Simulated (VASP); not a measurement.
Write the native input for VASP 6.6.1 that does the following.

```
Task                   : single point
Functional             : PBEsol
Potentials or basis    : VASP PAW PBE potentials, release 64 (P)
Cutoff                 : 520 eV
k mesh                 : 9 × 9 × 14
Occupations            : fermi-dirac, width 0.1 eV
Spin                   : no spin polarisation
Dipole correction      : no
Further INCAR settings : ALGO = Normal; EDIFF = 1e-06; NBANDS = 14
```

The structure of P lies in POSCAR:

```
P
1.0
    4.3866058531      0.0000000000      0.0000000000
   -2.1933029266      3.7989121052      0.0000000000
    0.0000000000      0.0000000000      2.4860129176
P
3
Direct
    0.0000000000      0.0000000000      0.0000000000
    0.3333333333      0.6666666667      0.5000000000
    0.6666666667      0.3333333333      0.5000000000
```

This isn't the form of P at room conditions, which is orthorhombic.

The input as run:

INCAR

```
PREC = Accurate
ENCUT = 520
EDIFF = 1E-6
ISMEAR = -1
SIGMA = 0.1
LREAL = False
LASPH = True
NELM = 80
ALGO = Normal
ISIF = 2
LWAVE = False
LCHARG = False
GGA = PS
NBANDS = 14
```

KPOINTS

```
regular mesh
0
Gamma
  9 9 14
```

Potentials or basis: VASP PAW PBE potentials, release 64 (P).

Run with:

```console
$ cat potpaw_PBE.64/P/POTCAR > POTCAR
$ mpirun -np 1 vasp_std > vasp.out
```

Results of the run:

```json
{
  "Pressure": "0.1 GPa",
  "Band gap on the k mesh": "zero (an odd number of electrons rules out a gap without spin polarisation)"
}
```

Caveat: the PAW data sets were made with another functional, which shifts forces and pressure a little; an odd number of electrons without spin polarisation forces a metal; a magnetic or distorted state may lie lower.

It took 34 s on 1 thread of Intel Xeon 8481C, with other jobs on the host, peak memory 0.17 GiB.
